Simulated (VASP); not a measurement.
A run of VASP 6.6.1 is set up as follows.

File INCAR:

```
SYSTEM = ZnH8Cl2O4
PREC = Accurate
ENCUT = 520
EDIFF = 1E-6
ISMEAR = -1
SIGMA = 0.02
LREAL = .False.
LASPH = .True.
NELM = 120
ALGO = Normal
ISIF = 2
LWAVE = .False.
LCHARG = .False.
GGA = PE
NBANDS = 42
GGA_COMPAT = .False.
```

File KPOINTS:

```
regular mesh
0
Gamma
  1 1 1
  0 0 0
```

File POSCAR:

```
ZnH8Cl2O4
1.0
    5.5112720000      0.0000000000      0.0000000000
    0.0000000000      5.5112720000      0.0000000000
    0.0000000000      0.0000000000      5.5112720000
O H Zn Cl
4 8 1 2
Direct
    0.0588430402      0.4270883382      0.4826834894
    0.3389961519      0.7467241682      0.5987546976
    0.6388361888      0.2306727013      0.7188358695
    0.8084884941      0.9008991028      0.3964239109
    0.2210016127      0.5647516581      0.5036042496
   -0.0905054223      0.4040990900      0.5827511326
    0.5022434022      0.7314463884      0.5346860035
    0.3305044643      0.7953699255      0.8027547905
    0.5138196772      0.2299469161      0.6048875831
    0.7168399600      0.0892534428      0.6584868248
    0.9590163577      0.8198651781      0.4563374843
    0.7627277333      0.7769531244      0.2867214683
    0.2325778876      0.2539522637      1.2225852761
    0.5672919065      0.4424386965      0.1717389379
    0.0862051447      1.0074625241     -0.0932271171
```

Potentials or basis: VASP PAW PBE potentials, release 64 (O, H, Zn, Cl).

Launch:

```sh
$ cat potpaw_PBE.64/O/POTCAR potpaw_PBE.64/H/POTCAR potpaw_PBE.64/Zn/POTCAR potpaw_PBE.64/Cl/POTCAR > POTCAR
$ mpirun -np 1 vasp_gam > vasp.out
```

(1) Estimate the pressure.

(2) What does it give for the largest force?

Results:

(1) 3.2 GPa.

(2) 3.194 eV/Å.

Caveat: the k points lie up to 1.14 Å⁻¹ apart, too coarse for converged energies, forces and pressures.

Timing: the PBE single point behind this (15 atoms in its input) took 16 s (wall time) on one MPI rank of Intel Xeon (Emerald Rapids). The host was shared with other jobs.
